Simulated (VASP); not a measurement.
PtS2, 3 atoms in the cell. The cell holds a slab with vacuum, 3 atoms: a = 3.612 Å, b = 3.612 Å, c = 32.000 Å, α = 90.00°, β = 90.00°, γ = 120.00°. 

| Item | Value |
| --- | --- |
| Program | VASP 6.6.1 |
| Task | single point |
| Functional | PBE |
| Dispersion | D3(BJ) |
| Potentials or basis | VASP PAW PBE potentials, release 64 (Pt, S) |
| Cutoff | 400 eV |
| k mesh | 9 × 9 × 1 |
| Occupations | gaussian, width 0.02 eV |
| Spin | no spin polarisation |
| Dipole correction | yes |
| Further INCAR settings | ALGO = Normal; EDIFF = 1e-06; NBANDS = 18; NELMDL = -8 |

Potentials or basis: VASP PAW PBE potentials, release 64 (Pt, S).

Launch:

```bash
$ cat potpaw_PBE.64/Pt/POTCAR potpaw_PBE.64/S/POTCAR > POTCAR
$ mpirun -np 1 vasp_std > vasp.out
```

Hardware: 1 thread of Intel Xeon 8481C, with other jobs on the host.

**Question.** Estimate the wall time of this run.

**Answer.** Run time: 66 s on 1 thread of Intel Xeon 8481C, with other jobs on the host, peak memory 0.33 GiB. Counts: scf iterations 18, k points 12.
